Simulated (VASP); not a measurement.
# AgCl in VASP: further runs, part 2 of 3

VASP 6.6.1. The steps go on from the part before.

### Step 4. Single point, r2SCAN (strain +0.040 along x and y, +0.040 along z)

POSCAR reads:

```
AgCl
1.0
    0.0000000000      2.8840760000      2.8840760000
    2.8840760000      0.0000000000      2.8840760000
    2.8840760000      2.8840760000      0.0000000000
Ag Cl
1 1
Direct
    0.5000000000      0.5000000000      0.5000000000
    0.0000000000      0.0000000000      0.0000000000
```

INCAR.step1 reads:

```
SYSTEM = AgCl
PREC = Accurate ; ENCUT = 550
ISMEAR = 0 ; SIGMA = 0.05
LREAL = .False. ; LASPH = .True.
NELM = 120 ; NBANDS = 16
GGA = PE ; ALGO = Normal
EDIFF = 1E-5 ; LWAVE = .True.
LCHARG = .False. ; GGA_COMPAT = .False.
```

INCAR.step2 reads:

```
SYSTEM = AgCl
PREC = Accurate ; ENCUT = 550
EDIFF = 1E-6 ; ISMEAR = 0
SIGMA = 0.05 ; LREAL = .False.
LASPH = .True. ; NELM = 120
ALGO = Normal ; ISIF = 2
LWAVE = .False. ; LCHARG = .True.
METAGGA = R2SCAN ; LMIXTAU = .True.
LELF = .True. ; LVHAR = .True.
NBANDS = 16 ; ISTART = 1
GGA_COMPAT = .False.
```

KPOINTS reads:

```
Automatic mesh
0
Gamma
  8 8 8
  0 0 0
```

Potentials or basis: VASP PAW PBE potentials, release 64 (Ag, Cl).

Command:

```console
cat potpaw_PBE.64/Ag/POTCAR potpaw_PBE.64/Cl/POTCAR > POTCAR
cp INCAR.step1 INCAR
mpirun -np 1 vasp_std > vasp.out
cp INCAR.step2 INCAR
mpirun -np 1 vasp_std > vasp.out
```

OUTCAR:

```text
SYSTEM = AgCl
   PREC = Accurate
   ENCUT = 550
   EDIFF = 1E-6
   ISMEAR = 0
   LREAL = .False.
   LASPH = .True.
   NELM = 120
   ISIF = 2
   METAGGA = R2SCAN
   ISTART = 1

 ion  position               nearest neighbor table
   1  0.500  0.500  0.500-   2 2.88   2 2.88   2 2.88   2 2.88   2 2.88   2 2.88
   2  0.000  0.000  0.000-   1 2.88   1 2.88   1 2.88   1 2.88   1 2.88   1 2.88

  LATTYP: Found a face centered cubic cell.
 ALAT       =     5.7681520000

  Lattice vectors:

 A1 = (   0.0000000000,   2.8840760000,   2.8840760000)
 A2 = (   2.8840760000,   0.0000000000,   2.8840760000)
 A3 = (   2.8840760000,   2.8840760000,   0.0000000000)

Analysis of symmetry for initial positions (statically):
=====================================================================
 Subroutine PRICEL returns:
 Original cell was already a primitive cell.

 Routine SETGRP: Setting up the symmetry group for a
 face centered cubic supercell.

 Subroutine GETGRP returns: Found 48 space group operations
 (whereof 48 operations were pure point group operations)
 out of a pool of 48 trial point group operations.

The static configuration has the point symmetry O_h .

Analysis of symmetry for dynamics (positions and initial velocities):
=====================================================================
 Subroutine PRICEL returns:
 Original cell was already a primitive cell.

 Routine SETGRP: Setting up the symmetry group for a
 face centered cubic supercell.

 Subroutine GETGRP returns: Found 48 space group operations
 (whereof 48 operations were pure point group operations)
 out of a pool of 48 trial point group operations.

The dynamic configuration has the point symmetry O_h .

 Subroutine INISYM returns: Found 48 space group operations
 (whereof 48 operations are pure point group operations),
 and found     1 'primitive' translations

----------------------------------------------------------------------------------------

                                     Primitive cell

  volume of cell :      47.9789

  direct lattice vectors                    reciprocal lattice vectors
     0.000000000  2.884076000  2.884076000    -0.173365750  0.173365750  0.173365750
     2.884076000  0.000000000  2.884076000     0.173365750 -0.173365750  0.173365750
     2.884076000  2.884076000  0.000000000     0.173365750  0.173365750 -0.173365750

  length of vectors
     4.078699394  4.078699394  4.078699394     0.300278288  0.300278288  0.300278288

  position of ions in fractional coordinates (direct lattice)
     0.500000000  0.500000000  0.500000000
     0.000000000  0.000000000  0.000000000

  ion indices of the primitive-cell ions
   primitive index   ion index
                 1           1
                 2           2

----------------------------------------------------------------------------------------

 KPOINTS: Automatic mesh

Automatic generation of k-mesh.
 Grid dimensions read from file:
 generate k-points for:    8    8    8

 Generating k-lattice:

  Cartesian coordinates                     Fractional coordinates (reciprocal lattice)
    -0.021670719  0.021670719  0.021670719     0.125000000  0.000000000  0.000000000
     0.021670719 -0.021670719  0.021670719     0.000000000  0.125000000  0.000000000
     0.021670719  0.021670719 -0.021670719     0.000000000  0.000000000  0.125000000

  Length of vectors
     0.037534786  0.037534786  0.037534786

  Shift w.r.t. Gamma in fractional coordinates (k-lattice)
     0.000000000  0.000000000  0.000000000

 Subroutine IBZKPT returns following result:
 ===========================================

 Found     29 irreducible k-points:

 Following reciprocal coordinates:
            Coordinates               Weight
  0.000000  0.000000  0.000000      1.000000
  0.125000  0.000000  0.000000      8.000000
  0.250000  0.000000  0.000000      8.000000
  0.375000  0.000000  0.000000      8.000000
  0.500000  0.000000  0.000000      4.000000
  0.125000  0.125000  0.000000      6.000000
[... 16 lines left out ...]
  0.500000  0.250000  0.125000     48.000000
 -0.375000  0.250000  0.125000     24.000000
 [... further k-points ...]
   k-points           NKPTS =     29   k-points in BZ     NKDIM =     29   number of bands    NBANDS=     16
   number of dos      NEDOS =    301   number of ions     NIONS =      2
   total plane-waves  NPLWV =  32768
   dimension x,y,z NGX =    32 NGY =   32 NGZ =   32
   dimension x,y,z NGXF=    64 NGYF=   64 NGZF=   64
   ions per type =               1   1
   NGX,Y,Z   is equivalent  to a cutoff of  13.04, 13.04, 13.04 a.u.
   NGXF,Y,Z  is equivalent  to a cutoff of  26.09, 26.09, 26.09 a.u.
 SYSTEM =  AgCl
   PREC   = accura    normal or accurate (medium, high low for compatibility)
   ISTART =      1    job   : 0-new  1-cont  2-samecut
   ICHARG =      0    charge: 1-file 2-atom 10-const
   ISPIN  =      1    spin polarized calculation?
   LNONCOLLINEAR =      F non collinear calculations
   LSORBIT =      F    spin-orbit coupling
   LASPH  =      T    aspherical Exc in radial PAW
   ENCUT  =  550.0 eV  40.42 Ry    6.36 a.u.   7.80  7.80  7.80*2*pi/ulx,y,z
   NELM   =    120;   NELMIN=  2; NELMDL=  0     # of ELM steps
   EDIFF  = 0.1E-05   stopping-criterion for ELM
   LREAL  =      F    real-space projection
   EDIFFG = 0.1E-04   stopping-criterion for IOM
   NSW    =      0    number of steps for IOM
   IBRION =     -1    ionic relax: 0-MD 1-quasi-New 2-CG
   NFREE  =      0    steps in history (QN), initial steepest desc. (CG)
   ISIF   =      2    stress and relaxation
   ISYM   =      2    0-nonsym 1-usesym 2-fastsym
   POTIM  = 0.5000    time-step for ionic-motion
   TEBEG  =    0.0;   TEEND  =   0.0 temperature during run
   PSTRESS=    0.0 pullay stress
   NELECT =      18.0000    total number of electrons
   NUPDOWN=      -1.0000    fix difference up-down
   EMIN   =  10.00;   EMAX   =-10.00  energy-range for DOS
   EFERMI =   0.00;   METHOD = LEGACY
   ISMEAR =     0;   SIGMA  =   0.05  broadening in eV -4-tet -1-fermi 0-gaus
   EFERMI_NEDOS =   21; number of points for ismear=-14 and -15
   IALGO  =     38    algorithm
   IMIX   =      4    mixing-type and parameters
     AMIX     =   0.40;   BMIX     =  1.00
     AMIX_MAG =   1.60;   BMIX_MAG =  1.00
  volume/ion in A,a.u.               =      23.99       161.89
  Fermi-wavevector in a.u.,A,eV,Ry     =   1.180726  2.231248 18.968057  1.394113
  Thomas-Fermi vector in A             =   2.317013
   LORBIT       =      0    0 simple, 1 ext, 2 COOP (PROOUT), +10 PAW based schemes
   METAGGA = R2SCAN    functional components
   LHFCALC =     F    Hartree Fock is set to
   AEXX    =    0.0000 exact exchange contribution
   IVDW    =     0    specifies the selected vdW correction
   LEPSILON=     F    determine dielectric tensor
   LRPA    =     F    only Hartree local field effects (RPA)
 non-spin polarized calculation
 Gauss-broadening in eV      SIGMA  =   0.05
  energy-cutoff  :      550.00
  volume of cell :       47.98
 maximum number of plane-waves:      1424
   NGX = 15   NGY = 15   NGZ = 15

 number of electron      17.9999998 magnetization

 Free energy of the ion-electron system (eV)
  ---------------------------------------------------
  ext. energy  EPLUGINS =         0.00000000
  ---------------------------------------------------
  free energy    TOTEN  =       -28.56051513 eV

  energy without entropy =      -28.56051513  energy(sigma->0) =      -28.56051513

 E-fermi :   2.3538     XC(G=0):  -9.8707

 val. band max:        2.1184344165   @ k =   0.5000   0.0000   0.0000
 cond. band min:       3.5747273188   @ k =   0.0000   0.0000   0.0000
 fundamental gap:      1.4562929023
 Fermi energy:         2.3537886866

 k-point     1 :       0.0000    0.0000    0.0000
  band No.  band energies     occupation
      1     -12.9365      2.00000
      2       0.1065      2.00000
      3       0.1065      2.00000
      4       0.1065      2.00000
      5       0.1541      2.00000
      6       0.1541      2.00000
[... 8 lines left out ...]
     15      15.6210      0.00000
     16      15.6210      0.00000
[... 419 lines left out ...]
 k-point    24 :      -0.3750    0.2500    0.1250
  band No.  band energies     occupation
      1     -12.6098      2.00000
      2      -1.9121      2.00000
      3      -1.3218      2.00000
      4      -1.3020      2.00000
      5       0.3250      2.00000
      6       0.3759      2.00000
[... 8 lines left out ...]
     15      16.0084      0.00000
     16      17.4852      0.00000

 [... further k-points ...]

------------------------ aborting loop because EDIFF is reached ----------------------------------------

  FORCE on cell =-STRESS in cart. coord.  units (eV):
  Direction    XX          YY          ZZ          XY          YZ          ZX
  --------------------------------------------------------------------------------------
  -------------------------------------------------------------------------------------
  Total       -1.3402568     -1.3402568     -1.3402568      0.0000000      0.0000000     -0.0000000
  in kB      -44.7557171    -44.7557171    -44.7557171      0.0000000      0.0000000     -0.0000000
  external PRESSURE =     -44.7557171 kB  Pullay stress =       0.0000000 kB

 VOLUME and BASIS-vectors are now :
 -----------------------------------------------------------------------------
  energy-cutoff  :      550.00
  volume of cell :       47.98
      direct lattice vectors                 reciprocal lattice vectors
     0.000000000  2.884076000  2.884076000    -0.173365750  0.173365750  0.173365750
     2.884076000  0.000000000  2.884076000     0.173365750 -0.173365750  0.173365750
     2.884076000  2.884076000  0.000000000     0.173365750  0.173365750 -0.173365750

 POSITION                                       TOTAL-FORCE (eV/Angst)
 -----------------------------------------------------------------------------------
      2.88408      2.88408      2.88408         0.000000      0.000000     -0.000000
      0.00000      0.00000      0.00000         0.000000     -0.000000      0.000000
 -----------------------------------------------------------------------------------
    total drift:                                0.000000     -0.000000      0.000000

  FREE ENERGIE OF THE ION-ELECTRON SYSTEM (eV)
  ---------------------------------------------------
  free  energy   TOTEN  =       -28.5605151268 eV

  energy  without entropy=      -28.5605151268  energy(sigma->0) =      -28.56051513
```

It took 35 s on 1 thread of Intel Xeon 6975P-C (Granite Rapids), shared host; peak memory 0.19 GiB.

What came out:

| Item | Value |
| --- | --- |
| Free energy | -28.5605 eV |
| Pressure | -4.5 GPa |
| Band gap on the k mesh | 1.46 eV (least direct gap 3.35 eV) |

Levels at points of the mesh, in eV from the valence-band top:
```tsv
k point	band 6	band 7	band 8	band 9	band 10	band 11	band 12	band 13
(0.00, 0.00, 0.00)	-1.96	-1.95	-1.95	-1.95	1.46	11.37	11.37	11.37
(0.50, 0.00, 0.00)	-1.75	-1.48	0.00	0.00	4.98	6.53	8.46	8.46
(0.50, 0.50, 0.00)	-1.83	-1.66	-1.66	-1.61	3.10	8.49	8.83	11.72
```

Caveat: the cell differs from its parent crystal (strain +0.040 along x and y, +0.040 along z); the cell stands under tension; the PAW data sets were made with another functional, which shifts forces and pressure a little. A k mesh can miss the band edges.

### Step 5. Single point, r2SCAN (strain +0.080 along x and y, +0.080 along z)

POSCAR reads:

```
AgCl
1.0
    0.0000000000      2.9950020000      2.9950020000
    2.9950020000      0.0000000000      2.9950020000
    2.9950020000      2.9950020000      0.0000000000
Ag Cl
1 1
Direct
    0.5000000000      0.5000000000      0.5000000000
    0.0000000000      0.0000000000      0.0000000000
```

INCAR.step1 reads:

```
ALGO = Normal
EDIFF = 1E-5
ENCUT = 550
GGA = PE
GGA_COMPAT = False
ISMEAR = 0
LASPH = True
LCHARG = False
LREAL = False
LWAVE = True
NBANDS = 16
NELM = 120
PREC = Accurate
SIGMA = 0.05
```

INCAR.step2 reads:

```
ALGO = Normal
EDIFF = 1E-6
ENCUT = 550
GGA_COMPAT = False
ISIF = 2
ISMEAR = 0
ISTART = 1
LASPH = True
LCHARG = False
LMIXTAU = True
LREAL = False
LWAVE = False
METAGGA = R2SCAN
NBANDS = 16
NELM = 120
PREC = Accurate
SIGMA = 0.05
```

KPOINTS reads:

```
k-points
0
Gamma
  8 8 8
```

Command:

```console
cat potpaw_PBE.64/Ag/POTCAR potpaw_PBE.64/Cl/POTCAR > POTCAR
cp INCAR.step1 INCAR
mpirun -np 1 vasp_std > vasp.out
cp INCAR.step2 INCAR
mpirun -np 1 vasp_std > vasp.out
```

It took 35 s on 1 thread of Intel Xeon 6975P-C (Granite Rapids), shared host; peak memory 0.19 GiB.

The run converged. Its results:

| Quantity | Value |
| --- | --- |
| Free energy | -28.3606 eV |
| Pressure | -6.5 GPa |
| Band gap on the k mesh | 1.53 eV (least direct gap 3.05 eV) |

Levels at points of the mesh, in eV from the valence-band top:
| k point | band 6 | band 7 | band 8 | band 9 | band 10 | band 11 | band 12 | band 13 |
| --- | --- | --- | --- | --- | --- | --- | --- | --- |
| (0.00, 0.00, 0.00) | -1.67 | -1.52 | -1.52 | -1.52 | 1.53 | 11.38 | 11.38 | 11.38 |
| (0.50, 0.00, 0.00) | -1.52 | -1.28 | 0.00 | 0.00 | 5.20 | 6.00 | 8.58 | 8.58 |
| (0.50, 0.50, 0.00) | -1.57 | -1.46 | -1.46 | -1.44 | 3.22 | 8.48 | 8.60 | 11.17 |

Caveat: the cell differs from its parent crystal (strain +0.080 along x and y, +0.080 along z); the cell stands under tension; the PAW data sets were made with another functional, which shifts forces and pressure a little.

### Step 6. Single point, r2SCAN (strain -0.080 along x and y, -0.040 along z)

POSCAR reads:

```
AgCl
1.0
    0.0000000000      2.5512980000      2.6622240000
    2.5512980000      0.0000000000      2.6622240000
    2.5512980000      2.5512980000      0.0000000000
Ag Cl
1 1
Direct
    0.5000000000      0.5000000000      0.5000000000
    0.0000000000      0.0000000000      0.0000000000
```

INCAR.step1 reads:

```
SYSTEM = AgCl
PREC = Accurate
ENCUT = 550
ISMEAR = 0
SIGMA = 0.05
LREAL = .False.
LASPH = .True.
NELM = 120
NBANDS = 16
GGA = PE
ALGO = Normal
EDIFF = 1E-5
LWAVE = .True.
LCHARG = .False.
GGA_COMPAT = .False.
```

INCAR.step2 reads:

```
SYSTEM = AgCl
PREC = Accurate
ENCUT = 550
EDIFF = 1E-6
ISMEAR = 0
SIGMA = 0.05
LREAL = .False.
LASPH = .True.
NELM = 120
ALGO = Normal
ISIF = 2
LWAVE = .False.
LCHARG = .True.
METAGGA = R2SCAN
LMIXTAU = .True.
LELF = .True.
LVHAR = .True.
NBANDS = 16
ISTART = 1
GGA_COMPAT = .False.
```

KPOINTS reads:

```
Automatic mesh
0
Gamma
  8 8 8
  0 0 0
```

Potentials or basis: VASP PAW PBE potentials, release 64 (Ag, Cl).

Command:

```console
cat potpaw_PBE.64/Ag/POTCAR potpaw_PBE.64/Cl/POTCAR > POTCAR
cp INCAR.step1 INCAR
mpirun -np 1 vasp_std > vasp.out
cp INCAR.step2 INCAR
mpirun -np 1 vasp_std > vasp.out
```

It took 65 s on 1 thread of Intel Xeon 6975P-C (Granite Rapids), shared host; peak memory 0.18 GiB.

Results (log left out):

```
Free energy            : -28.2653 eV
Pressure               : 18.2 GPa
Band gap on the k mesh : 1.36 eV (least direct gap 3.86 eV)
```

Stress tensor (GPa, compression positive):
```
20.03  0.00  0.00
 0.00 20.03  0.00
 0.00  0.00 14.49
```

Levels at points of the mesh, in eV from the valence-band top:
```
           k point  band 6  band 7  band 8  band 9  band 10  band 11  band 12  band 13
(0.00, 0.00, 0.00)   -3.66   -3.66   -3.65   -3.53     1.36    11.01    11.07    11.07
(0.50, 0.00, 0.00)   -3.09   -2.63   -0.39    0.00     3.86     7.33     7.83     8.35
(0.50, 0.50, 0.00)   -3.42   -2.92   -2.92   -2.62     2.40     8.10     9.60    13.56
(0.50, 0.00, 0.50)   -3.32   -2.95   -2.89   -2.57     2.27     7.78     9.99    12.84
```

Caveat: the cell differs from its parent crystal (strain -0.080 along x and y, -0.040 along z); the stress differs along the axes, from 14 to 20 GPa; the PAW data sets were made with another functional, which shifts forces and pressure a little. A k mesh can miss the band edges.

### Step 7. Single point, r2SCAN (strain -0.040 along x and y, +0.000 along z)

POSCAR reads:

```
AgCl
1.0
    0.0000000000      2.6622240000      2.7731500000
    2.6622240000      0.0000000000      2.7731500000
    2.6622240000      2.6622240000      0.0000000000
Ag Cl
1 1
Direct
    0.5000000000      0.5000000000      0.5000000000
    0.0000000000      0.0000000000      0.0000000000
```

INCAR.step1 reads:

```
ALGO = Normal ; EDIFF = 1E-5
ENCUT = 550 ; GGA = PE
GGA_COMPAT = False ; ISMEAR = 0
LASPH = True ; LCHARG = False
LREAL = False ; LWAVE = True
NBANDS = 16 ; NELM = 120
PREC = Accurate ; SIGMA = 0.05
```

INCAR.step2 reads:

```
ALGO = Normal ; EDIFF = 1E-6
ENCUT = 550 ; GGA_COMPAT = False
ISIF = 2 ; ISMEAR = 0
ISTART = 1 ; LASPH = True
LCHARG = False ; LMIXTAU = True
LREAL = False ; LWAVE = False
METAGGA = R2SCAN ; NBANDS = 16
NELM = 120 ; PREC = Accurate
SIGMA = 0.05
```

KPOINTS reads:

```
k-points
0
Gamma
  8 8 8
```

Potentials or basis: VASP PAW PBE potentials, release 64 (Ag, Cl).

Command:

```console
cat potpaw_PBE.64/Ag/POTCAR potpaw_PBE.64/Cl/POTCAR > POTCAR
cp INCAR.step1 INCAR
mpirun -np 1 vasp_std > vasp.out
cp INCAR.step2 INCAR
mpirun -np 1 vasp_std > vasp.out
```

OUTCAR:

```text
EDIFF = 1E-6
   ENCUT = 550
   ISIF = 2
   ISMEAR = 0
   ISTART = 1
   LASPH = True
   LREAL = False
   METAGGA = R2SCAN
   NELM = 120
   PREC = Accurate

 ion  position               nearest neighbor table
   1  0.500  0.500  0.500-   2 2.66   2 2.66   2 2.66   2 2.66   2 2.77   2 2.77
   2  0.000  0.000  0.000-   1 2.66   1 2.66   1 2.66   1 2.66   1 2.77   1 2.77

  LATTYP: Found a body centered tetragonal cell.
 ALAT       =     3.7649532869
 C/A-ratio  =     1.4731391275

[... 645 lines left out ...]

------------------------ aborting loop because EDIFF is reached ----------------------------------------

  FORCE on cell =-STRESS in cart. coord.  units (eV):
  Direction    XX          YY          ZZ          XY          YZ          ZX
  --------------------------------------------------------------------------------------
  -------------------------------------------------------------------------------------
  Total        1.4731812      1.4731812      0.8798253      0.0000000      0.0000000      0.0000000
  in kB       60.0446337     60.0446337     35.8603463      0.0000000      0.0000000      0.0000000
  external PRESSURE =      51.9832046 kB  Pullay stress =       0.0000000 kB

 VOLUME and BASIS-vectors are now :
 -----------------------------------------------------------------------------
  energy-cutoff  :      550.00
  volume of cell :       39.31
      direct lattice vectors                 reciprocal lattice vectors
     0.000000000  2.662224000  2.773150000    -0.187812896  0.187812896  0.180300380
     2.662224000  0.000000000  2.773150000     0.187812896 -0.187812896  0.180300380
     2.662224000  2.662224000  0.000000000     0.187812896  0.187812896 -0.180300380

 POSITION                                       TOTAL-FORCE (eV/Angst)
 -----------------------------------------------------------------------------------
      2.66222      2.66222      2.77315         0.000000      0.000000      0.000000
      0.00000      0.00000      0.00000         0.000000      0.000000     -0.000000
 -----------------------------------------------------------------------------------
    total drift:                                0.000000      0.000000      0.000000

  FREE ENERGIE OF THE ION-ELECTRON SYSTEM (eV)
  ---------------------------------------------------
  free  energy   TOTEN  =       -28.5868942878 eV

  energy  without entropy=      -28.5868942878  energy(sigma->0) =      -28.58689429
```

Wall time 2.1 min (1 thread of Intel Xeon 6975P-C (Granite Rapids), shared host); peak memory 0.19 GiB.

Results:

```yaml
Free_energy: -28.5869 eV
Pressure: 5.2 GPa
Band_gap_on_the_k_mesh: 1.29 eV (least direct gap 4.02 eV)
```

Levels at points of the mesh, in eV from the valence-band top:
| k point | band 7 | band 8 | band 9 | band 10 | band 11 | band 12 |
| --- | --- | --- | --- | --- | --- | --- |
| (0.00, 0.00, 0.00) | -2.92 | -2.91 | -2.89 | 1.29 | 11.10 | 11.19 |
| (0.50, 0.00, 0.00) | -2.14 | -0.31 | 0.00 | 4.32 | 7.52 | 7.74 |
| (0.50, 0.50, 0.00) | -2.38 | -2.38 | -2.22 | 2.68 | 8.28 | 9.12 |
| (0.50, 0.00, 0.50) | -2.40 | -2.36 | -2.19 | 2.61 | 8.00 | 9.52 |

Caveat: the cell differs from its parent crystal (strain -0.040 along x and y, +0.000 along z); the cell stands under pressure; the PAW data sets were made with another functional, which shifts forces and pressure a little. A k mesh can miss the band edges.

(Part 2 of 3 ends here.)
